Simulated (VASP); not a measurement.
Input of a VASP 6.6.1 run:

INCAR

```
SYSTEM = AlCo
PREC     = Accurate       ! precision mode
ENCUT    = 520            ! plane-wave cutoff, eV
EDIFF    = 1E-8           ! SCF threshold, eV
ISMEAR   = -1             ! smearing method
SIGMA    = 0.05           ! smearing width, eV
LREAL    = .FALSE.        ! projectors in reciprocal space
LASPH    = .TRUE.         ! aspherical terms in the spheres
NELM     = 80             ! most SCF steps
ALGO     = Normal         ! electronic algorithm
ISIF     = 2              ! what is computed and relaxed
LWAVE    = .FALSE.        ! write WAVECAR
LCHARG   = .FALSE.        ! write CHGCAR
NBANDS   = 13             ! bands
IBRION   = 8              ! ionic algorithm
NSW      = 1              ! ionic steps
```

Contents of KPOINTS:

```
regular mesh
0
G
  12 12 12
  0 0 0
```

The input POSCAR:

```
AlCo
1.0
    2.7939316971      0.0000000000      0.0000000000
    0.0000000000      2.7939316971      0.0000000000
    0.0000000000      0.0000000000      2.7939316971
Al Co
1 1
Direct
    0.0000000000      0.0000000000      0.0000000000
    0.5000000000      0.5000000000      0.5000000000
```

Potentials or basis: VASP PAW LDA potentials, release 64 (Al, Co).

Run with:

```bash
$ cat potpaw_LDA.64/Al/POTCAR potpaw_LDA.64/Co/POTCAR > POTCAR
$ mpirun -np 1 vasp_std > vasp.out
```

What does it give for the highest phonon frequency at Γ?

348 cm⁻¹.

Phonon frequencies in cm⁻¹ (negative: imaginary):
```tsv
q point	frequencies
(0.000, 0.000, 0.000)	0 0 0 348 348 348
```

Caveat: the run has no spin polarisation. Spin polarisation is off, so any magnetic state and its effect on volume and gap are missing.

Run time: the LDA phonon run behind this took 1.7 min on one MPI rank of Intel Xeon Platinum 8488C (Sapphire Rapids). The host was shared with other jobs, which can slow a run.
